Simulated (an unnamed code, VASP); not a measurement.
# Two plane-wave programs on AgPdS3

The input INCAR:

```
PREC = Accurate ; ENCUT = 600
EDIFF = 1E-7 ; ISMEAR = 0
SIGMA = 0.1 ; LREAL = False
LASPH = True ; NELM = 60
ALGO = Normal ; ISIF = 3
LWAVE = False ; LCHARG = False
GGA = PE ; IBRION = 2
NSW = 90 ; EDIFFG = -0.04
```

File KPOINTS:

```
Automatic mesh
0
Gamma
  4 4 4
```

File POSCAR:

```
AgPdS3
1.0
    4.5124164363      0.0000000000      0.0000000000
    0.0000000000      4.5124164363      0.0000000000
    0.0000000000      0.0000000000      4.5124164363
Ag Pd S
1 1 3
Direct
    0.5000000000      0.5000000000      0.5000000000
    0.0000000000      0.0000000000      0.0000000000
    0.0000000000      0.5000000000      0.5000000000
    0.5000000000      0.0000000000      0.5000000000
    0.5000000000      0.5000000000      0.0000000000
```

Input for the unnamed code:

```yaml
crystal:
  lattice:
    - [4.5124164363, 0.0, 0.0]
    - [0.0, 4.5124164363, 0.0]
    - [0.0, 0.0, 4.5124164363]
  atoms:
    - { symbol: Ag, position: [0.5, 0.5, 0.5] }
    - { symbol: Pd, position: [0.0, 0.0, 0.0] }
    - { symbol: S, position: [0.0, 0.5, 0.5] }
    - { symbol: S, position: [0.5, 0.0, 0.5] }
    - { symbol: S, position: [0.5, 0.5, 0.0] }
basis:
  ecutwfc: 420
kpoints:
  mp_grid: { grid: [4, 4, 4] }
hamiltonian:
  xc: pbe
scf:
  occupations: { method: gaussian, width: 0.1 }
  lower_state_search: "off"
output:
  forces: true
  stress: true
  eigenvalues: true
relax:
  adjacent_minimum: "off"
  f_tol: 0.04
  max_steps: 70
  cell: { stress_tol: 0.4 }
```

Alike in both runs: task relaxation of cell and atoms; functional PBE; k mesh 4 × 4 × 4; occupations gaussian, width 0.1 eV; no spin polarisation.

```csv
,VASP,unnamed code
version,VASP 6.6.1,unnamed code
potentials or method,"VASP PAW PBE potentials, release 64 (Ag, Pd, S)","scalar-relativistic, plane waves, PAW"
plane-wave cutoff (eV),600,420
valence electrons in the cell,39,55
```

|  | VASP | unnamed code | unnamed code less VASP |
| --- | --- | --- | --- |
| gap on the k mesh at the Fermi level, each at its own relaxed structure (eV) | none | none | - |
| relaxed volume (Å³/atom) | 21.73 | 21.78 | +0.056 |
| relaxed length of the cell vector where the two differ most in proportion (Å) | 4.771 | 4.776 | +0.0041 |

A gap of «none» marks a metal or a gap that the smearing closes. VASP's potentials hold 39 valence electrons a cell and the unnamed code's 55, so a difference there can come from the potentials and not from the codes.

Noted on VASP's run: the volume moved by over 15 %.

Time and hardware:

- unnamed code: 11 s of wall time on 1 thread of a virtual AMD Turin (Zen 5), started by `dft run input.yaml --threads 1 --pin off --max-ram 2560MiB --backend cpu --events-out ev --progress --plain --runs-dir out`.

Each time is that of a single run on a shared host, so it is rough. The unnamed code's time covers its whole relaxation, of 5 steps. The unnamed code was a development build.
